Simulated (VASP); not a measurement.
Input of a VASP 6.6.1 run:

INCAR

```
PREC = Accurate
ENCUT = 750
EDIFF = 1E-6
ISMEAR = 0
SIGMA = 0.15
LREAL = F
LASPH = T
NELM = 120
ALGO = Normal
ISIF = 2
LWAVE = F
LCHARG = T
GGA = PE
LELF = T
LVHAR = T
NBANDS = 28
GGA_COMPAT = F
```

Contents of KPOINTS:

```
Automatic mesh
0
Gamma
  4 4 2
```

POSCAR

```
CsLi2GaN2
1.0
    3.4758263463      0.0000000000      0.0000000000
   -1.7379131732      3.0101539150      0.0000000000
    0.0000000000      0.0000000000      9.9763484166
Cs Li Ga N
1 2 1 2
Direct
    0.0000000000      0.0000000000      0.0698212407
    0.6666666667      0.3333333333      0.3080901852
    0.3333333333      0.6666666667      0.4732368451
    0.6666666667      0.3333333333      0.6948245584
    0.3333333333      0.6666666667      0.2842300736
    0.0000000000      0.0000000000      0.6697960669
```

Potentials or basis: VASP PAW PBE potentials, release 64 (Cs_sv, Li_sv, Ga_d, N).

Command:

```sh
$ cat potpaw_PBE.64/Cs_sv/POTCAR potpaw_PBE.64/Li_sv/POTCAR potpaw_PBE.64/Ga_d/POTCAR potpaw_PBE.64/N/POTCAR > POTCAR
$ mpirun -np 1 vasp_std > vasp.out
```

Problem. Predict the band gap on the k mesh.

Solution. Zero (bands 19 and 20 overlap by 0.26 eV).

Problem. What does it give for the pressure?

Solution. 0.0 GPa.

Stress tensor (GPa, compression positive):
```
 0.11  0.00  0.00
 0.00  0.11  0.00
 0.00  0.00 -0.08
```

Caveat: the k points lie up to 0.52 Å⁻¹ apart; semilocal functionals underestimate gaps, and a narrow one can read as zero; spin-orbit coupling is left out, which moves the levels of the heavy elements.

Time and hardware: the PBE single point behind this (6 atoms in its input) took 2.6 min of wall time on one MPI rank of Intel Xeon (Emerald Rapids). The host was shared, so the time is rough.
